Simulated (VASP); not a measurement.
Set up this calculation in VASP 6.6.1, as the native input.

```
Task                   : single point
Functional             : PBE
Potentials or basis    : VASP PAW PBE potentials, release 64 (Lu, Sc_sv, N)
Cutoff                 : 600 eV
k mesh                 : 4 × 4 × 6
Occupations            : gaussian, width 0.1 eV
Spin                   : no spin polarisation
Dipole correction      : no
Further INCAR settings : ALGO = Normal; EDIFF = 1e-06; NBANDS = 31
```

The structure of LuScN2 lies in POSCAR:

```
LuScN2
1.0
    4.0471350383      0.0000000000      0.0000000000
    0.0000000000      4.0471350383      0.0000000000
    0.0000000000      0.0000000000      2.8685485053
Lu Sc N
1 1 2
Direct
    0.5000000000      0.5000000000      0.0000000000
    0.0000000000      0.0000000000      0.0000000000
    0.0000000000      0.5000000000      0.5000000000
    0.5000000000      0.0000000000      0.5000000000
```

These files were run (other wordings do the same):

INCAR

```
  ALGO = Normal
  EDIFF = 1E-6
  ENCUT = 600
  GGA = PE
  GGA_COMPAT = F
  ISIF = 2
  ISMEAR = 0
  LASPH = T
  LCHARG = F
  LREAL = F
  LWAVE = F
  NBANDS = 31
  NELM = 120
  PREC = Accurate
  SIGMA = 0.1
```

KPOINTS

```
k-points
0
Gamma
  4 4 6
```

Potentials or basis: VASP PAW PBE potentials, release 64 (Lu, Sc_sv, N).

Command:

```sh
$ cat potpaw_PBE.64/Lu/POTCAR potpaw_PBE.64/Sc_sv/POTCAR potpaw_PBE.64/N/POTCAR > POTCAR
$ mpirun -np 1 vasp_std > vasp.out
```

Results of the run:

The pressure is 0.7 GPa. The band gap on the k mesh is zero (band 23 reaches 6.04 eV, above the bottom of band 24 at 5.17 eV).

Caveat: the k points lie up to 0.39 Å⁻¹ apart; spin-orbit coupling is left out, which moves the levels of the heavy elements.

Run time: 43 s on 1 thread of Intel Xeon 6975P-C (shared host), peak memory 0.2 GiB.
